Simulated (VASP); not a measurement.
# PbO2 in VASP: single point with PBE

Aim: the single point of PbO2 with PBE.

All numbers are computed with VASP 6.6.1; they aren't measurements. Logs are shortened: lines on timing, memory, paths and dates and some standing lists are left out, and cuts for length are marked.

### 1 The cell of the first run

The cell holds a slab with vacuum, 3 atoms: a = 3.227 Å, b = 3.227 Å, c = 29.161 Å, α = 90.00°, β = 90.00°, γ = 120.00°.

### 2 Single point, PBE

INCAR reads:

```
ALGO     = Normal         # electronic algorithm
DIPOL    = 0.5 0.5 0.309
EDIFF    = 1E-7           # SCF threshold, eV
ENCUT    = 520            # plane-wave cutoff, eV
GGA      = PE             # functional
IDIPOL   = 3            
ISIF     = 2              # what is computed and relaxed
ISMEAR   = -1             # smearing method
LASPH    = T              # aspherical terms in the spheres
LCHARG   = F              # write CHGCAR
LDIPOL   = T            
LREAL    = F              # projectors in reciprocal space
LWAVE    = F              # write WAVECAR
NBANDS   = 20             # bands
NELM     = 60             # most SCF steps
PREC     = Accurate       # precision mode
SIGMA    = 0.02           # smearing width, eV
```

KPOINTS reads:

```
k-points
0
Gamma
  12 12 1
```

POSCAR reads:

```
PbO2
1.0
    3.2266567856      0.0000000000      0.0000000000
   -1.6133283928      2.7943667456      0.0000000000
    0.0000000000      0.0000000000     29.1605373616
Pb O
1 2
Direct
    0.3333333333      0.6666666667      0.3086362877
    0.6666666667      0.3333333333      0.3521443985
    0.6666666667      0.3333333333      0.2651281770
```

Potentials or basis: VASP PAW PBE potentials, release 64 (Pb_d, O).

Started as:

```sh
$ cat potpaw_PBE.64/Pb_d/POTCAR potpaw_PBE.64/O/POTCAR > POTCAR
$ mpirun -np 1 vasp_std > vasp.out
```

OUTCAR:

```text
EDIFF = 1E-7
   ENCUT = 520
   GGA = PE
   ISIF = 2
   ISMEAR = -1
   LASPH = T
   LREAL = F
   NELM = 60
   PREC = Accurate

 ion  position               nearest neighbor table
   1  0.333  0.667  0.309-   3 2.25   3 2.25   3 2.25   2 2.25   2 2.25   2 2.25
   2  0.667  0.333  0.352-   1 2.25   1 2.25   1 2.25
   3  0.667  0.333  0.265-   1 2.25   1 2.25   1 2.25

  LATTYP: Found a hexagonal cell.
 ALAT       =     3.2266567856
 C/A-ratio  =     9.0373842956

  Lattice vectors:

 A1 = (   3.2266567856,   0.0000000000,   0.0000000000)
 A2 = (  -1.6133283928,   2.7943667456,   0.0000000000)
 A3 = (   0.0000000000,   0.0000000000,  29.1605373616)

Analysis of symmetry for initial positions (statically):
=====================================================================
 Subroutine PRICEL returns:
 Original cell was already a primitive cell.

 Routine SETGRP: Setting up the symmetry group for a
 hexagonal supercell.

 Subroutine GETGRP returns: Found 12 space group operations
 (whereof  6 operations were pure point group operations)
 out of a pool of 24 trial point group operations.

The static configuration has the point symmetry C_3v.
 The point group associated with its full space group is D_3h.

Analysis of symmetry for dynamics (positions and initial velocities):
=====================================================================
 Subroutine PRICEL returns:
 Original cell was already a primitive cell.

 Routine SETGRP: Setting up the symmetry group for a
 hexagonal supercell.

 Subroutine GETGRP returns: Found 12 space group operations
 (whereof  6 operations were pure point group operations)
 out of a pool of 24 trial point group operations.

The dynamic configuration has the point symmetry C_3v.
 The point group associated with its full space group is D_3h.

 Subroutine INISYM returns: Found 12 space group operations
 (whereof  6 operations are pure point group operations),
 and found     1 'primitive' translations

----------------------------------------------------------------------------------------

                                     Primitive cell

  volume of cell :     262.9249

  direct lattice vectors                    reciprocal lattice vectors
     3.226656786  0.000000000  0.000000000     0.309918304  0.178931416  0.000000000
    -1.613328393  2.794366746  0.000000000     0.000000000  0.357862833  0.000000000
     0.000000000  0.000000000 29.160537362     0.000000000  0.000000000  0.034292921

  length of vectors
     3.226656786  3.226656786 29.160537362     0.357862833  0.357862833  0.034292921

  position of ions in fractional coordinates (direct lattice)
     0.333333333  0.666666667  0.308636288
     0.666666667  0.333333333  0.352144399
     0.666666667  0.333333333  0.265128177

  ion indices of the primitive-cell ions
   primitive index   ion index
                 1           1
                 2           2
                 3           3

----------------------------------------------------------------------------------------

 KPOINTS: k-points

Automatic generation of k-mesh.
 Grid dimensions read from file:
 generate k-points for:   12   12    1

 Generating k-lattice:

  Cartesian coordinates                     Fractional coordinates (reciprocal lattice)
     0.025826525  0.014910951  0.000000000     0.083333333  0.000000000  0.000000000
     0.000000000  0.029821903  0.000000000     0.000000000  0.083333333  0.000000000
     0.000000000  0.000000000  0.034292921     0.000000000  0.000000000  1.000000000

  Length of vectors
     0.029821903  0.029821903  0.034292921

  Shift w.r.t. Gamma in fractional coordinates (k-lattice)
     0.000000000  0.000000000  0.000000000

 Subroutine IBZKPT returns following result:
 ===========================================

 Found     19 irreducible k-points:

 Following reciprocal coordinates:
            Coordinates               Weight
  0.000000  0.000000  0.000000      1.000000
  0.083333 -0.000000  0.000000      6.000000
  0.166667 -0.000000  0.000000      6.000000
  0.250000 -0.000000  0.000000      6.000000
  0.333333 -0.000000  0.000000      6.000000
  0.416667  0.000000  0.000000      6.000000
[... 11 lines left out ...]
  0.333333  0.250000  0.000000     12.000000
  0.333333  0.333333  0.000000      2.000000
   k-points           NKPTS =     19   k-points in BZ     NKDIM =     19   number of bands    NBANDS=     20
   number of dos      NEDOS =    301   number of ions     NIONS =      3
   total plane-waves  NPLWV = 129024
   dimension x,y,z NGX =    24 NGY =   24 NGZ =  224
   dimension x,y,z NGXF=    48 NGYF=   48 NGZF=  448
   ions per type =               1   2
   NGX,Y,Z   is equivalent  to a cutoff of  12.37, 12.37, 12.77 a.u.
   NGXF,Y,Z  is equivalent  to a cutoff of  24.73, 24.73, 25.54 a.u.
 SYSTEM =  unknown system
   PREC   = accura    normal or accurate (medium, high low for compatibility)
   ISTART =      0    job   : 0-new  1-cont  2-samecut
   ICHARG =      2    charge: 1-file 2-atom 10-const
   ISPIN  =      1    spin polarized calculation?
   LNONCOLLINEAR =      F non collinear calculations
   LSORBIT =      F    spin-orbit coupling
   LASPH  =      T    aspherical Exc in radial PAW
   ENCUT  =  520.0 eV  38.22 Ry    6.18 a.u.   6.00  6.00 54.22*2*pi/ulx,y,z
   NELM   =     60;   NELMIN=  2; NELMDL= -5     # of ELM steps
   EDIFF  = 0.1E-06   stopping-criterion for ELM
   LREAL  =      F    real-space projection
   EDIFFG = 0.1E-05   stopping-criterion for IOM
   NSW    =      0    number of steps for IOM
   IBRION =     -1    ionic relax: 0-MD 1-quasi-New 2-CG
   NFREE  =      0    steps in history (QN), initial steepest desc. (CG)
   ISIF   =      2    stress and relaxation
   ISYM   =      2    0-nonsym 1-usesym 2-fastsym
   POTIM  = 0.5000    time-step for ionic-motion
   TEBEG  =    0.0;   TEEND  =   0.0 temperature during run
   PSTRESS=    0.0 pullay stress
   NELECT =      26.0000    total number of electrons
   NUPDOWN=      -1.0000    fix difference up-down
   EMIN   =  10.00;   EMAX   =-10.00  energy-range for DOS
   EFERMI =   0.00;   METHOD = LEGACY
   ISMEAR =    -1;   SIGMA  =   0.02  broadening in eV -4-tet -1-fermi 0-gaus
   EFERMI_NEDOS =   21; number of points for ismear=-14 and -15
   IALGO  =     38    algorithm
   IMIX   =      4    mixing-type and parameters
     AMIX     =   0.40;   BMIX     =  1.00
     AMIX_MAG =   1.60;   BMIX_MAG =  1.00
  volume/ion in A,a.u.               =      87.64       591.43
  Fermi-wavevector in a.u.,A,eV,Ry     =   0.757046  1.430609  7.797745  0.573118
  Thomas-Fermi vector in A             =   1.855303
   LORBIT       =      0    0 simple, 1 ext, 2 COOP (PROOUT), +10 PAW based schemes
   GGA     = PE    functional components
   LHFCALC =     F    Hartree Fock is set to
   AEXX    =    0.0000 exact exchange contribution
   IVDW    =     0    specifies the selected vdW correction
   LEPSILON=     F    determine dielectric tensor
   LRPA    =     F    only Hartree local field effects (RPA)
 non-spin polarized calculation
  energy-cutoff  :      520.00
  volume of cell :      262.92
 maximum number of plane-waves:      7158
 NGX is ok and might be reduce to    24
   NGX = 11   NGY = 11   NGZ =109

 dipolmoment           0.000000      0.000000      0.000000 electrons x Angstroem

 number of electron      26.0000002 magnetization

 dipolmoment           0.000000      0.000000     -0.000001 electrons x Angstroem

 Free energy of the ion-electron system (eV)
  ---------------------------------------------------
  ext. energy  EPLUGINS =         0.00000000
  ---------------------------------------------------
  free energy    TOTEN  =       -14.51267214 eV

  energy without entropy =      -14.51148306  energy(sigma->0) =      -14.51207760

 E-fermi :  -6.2247     XC(G=0):  -2.0807

 val. band max:       -6.2509053958   @ k =   0.0000   0.0000   0.0000
 cond. band min:      -5.8850556765   @ k =   0.0833  -0.0000   0.0000
 fundamental gap:      0.3658497192
 Fermi energy:        -6.2246836444

 k-point     1 :       0.0000    0.0000    0.0000
  band No.  band energies     occupation
      1     -24.5192      2.00000
      2     -22.7733      2.00000
      3     -22.3011      2.00000
      4     -22.3011      2.00000
      5     -22.0443      2.00000
      6     -21.8200      2.00000
[... 12 lines left out ...]
     19       2.5638      0.00000
     20       2.8793      0.00000

 k-point     2 :       0.0833   -0.0000    0.0000
  band No.  band energies     occupation
      1     -24.4806      2.00000
      2     -22.9235      2.00000
      3     -22.2853      2.00000
      4     -22.2657      2.00000
      5     -22.0143      2.00000
      6     -21.8278      2.00000
[... 12 lines left out ...]
     19       2.6953      0.00000
     20       2.9992      0.00000

 k-point     3 :       0.1667   -0.0000    0.0000
  band No.  band energies     occupation
      1     -24.3872      2.00000
      2     -23.1999      2.00000
      3     -22.2158      2.00000
      4     -22.1672      2.00000
      5     -21.9342      2.00000
      6     -21.8488      2.00000
[... 12 lines left out ...]
     19       2.6394      0.00000
     20       3.0883      0.00000

 k-point     4 :       0.2500   -0.0000    0.0000
  band No.  band energies     occupation
      1     -24.2916      2.00000
      2     -23.4589      2.00000
      3     -22.0729      2.00000
      4     -22.0289      2.00000
      5     -21.8774      2.00000
      6     -21.8072      2.00000
[... 314 lines left out ...]
 k-point    18 :       0.3333    0.2500    0.0000
  band No.  band energies     occupation
      1     -24.1299      2.00000
      2     -23.8265      2.00000
      3     -22.0731      2.00000
      4     -22.0076      2.00000
      5     -21.7416      2.00000
      6     -20.9240      2.00000
[... 12 lines left out ...]
     19       5.9437      0.00000
     20       6.8671      0.00000

 k-point    19 :       0.3333    0.3333    0.0000
  band No.  band energies     occupation
      1     -24.1154      2.00000
      2     -23.8364      2.00000
      3     -22.0987      2.00000
      4     -22.0128      2.00000
      5     -21.7443      2.00000
      6     -20.8444      2.00000
[... 12 lines left out ...]
     19       6.4957      0.00000
     20       6.7342      0.00000

------------------------ aborting loop because EDIFF is reached ----------------------------------------

 vacuum level on the upper side and lower side of the slab       (xc-potential included)        -0.139        -0.138

  FORCE on cell =-STRESS in cart. coord.  units (eV):
  Direction    XX          YY          ZZ          XY          YZ          ZX
  --------------------------------------------------------------------------------------
  -------------------------------------------------------------------------------------
  Total        1.6213830      1.6213830      1.2462171      0.0000000      0.0000000      0.0000000
  in kB        9.8801719      9.8801719      7.5940349      0.0000000      0.0000000      0.0000000
  external PRESSURE =       9.1181262 kB  Pullay stress =       0.0000000 kB

 VOLUME and BASIS-vectors are now :
 -----------------------------------------------------------------------------
  energy-cutoff  :      520.00
  volume of cell :      262.92
      direct lattice vectors                 reciprocal lattice vectors
     3.226656786  0.000000000  0.000000000     0.309918304  0.178931416  0.000000000
    -1.613328393  2.794366746  0.000000000     0.000000000  0.357862833  0.000000000
     0.000000000  0.000000000 29.160537362     0.000000000  0.000000000  0.034292921

 POSITION                                       TOTAL-FORCE (eV/Angst)
 -----------------------------------------------------------------------------------
     -0.00000      1.86291      9.00000         0.000000      0.000000      0.000000
      1.61333      0.93146     10.26872        -0.000000     -0.000000      0.515413
      1.61333      0.93146      7.73128        -0.000000     -0.000000     -0.515413
 -----------------------------------------------------------------------------------
    total drift:                               -0.000001     -0.000000     -0.000197

  FREE ENERGIE OF THE ION-ELECTRON SYSTEM (eV)
  ---------------------------------------------------
  free  energy   TOTEN  =       -14.5126721438 eV

  energy  without entropy=      -14.5114830600  energy(sigma->0) =      -14.51207760

 vacuum level on the upper side and lower side of the slab         1.938         1.939
```

It took 76 s on 1 thread of Intel Xeon Platinum 8488C (Sapphire Rapids), shared host; peak memory 0.4 GiB.

What came out:

```
Free energy   : -14.5127 eV
Largest force : 0.515 eV/Å
```

Forces on the atoms (eV/Å):
```
Pb   0.000  0.000  0.000
O    0.000  0.000  0.515
O    0.000  0.000 -0.515
```

Levels at points of the mesh, in eV from the Fermi level:
```csv
k point,band 10,band 11,band 12,band 13,band 14,band 15,band 16,band 17
"(0.00, 0.00, 0.00)",-1.16,-0.80,-0.80,-0.68,-0.03,5.31,7.91,8.18
"(0.50, 0.00, 0.00)",-3.15,-2.44,-0.75,-0.10,2.17,4.57,9.05,10.14
```

Caveat: spin-orbit coupling is left out, which moves the levels of the heavy elements.
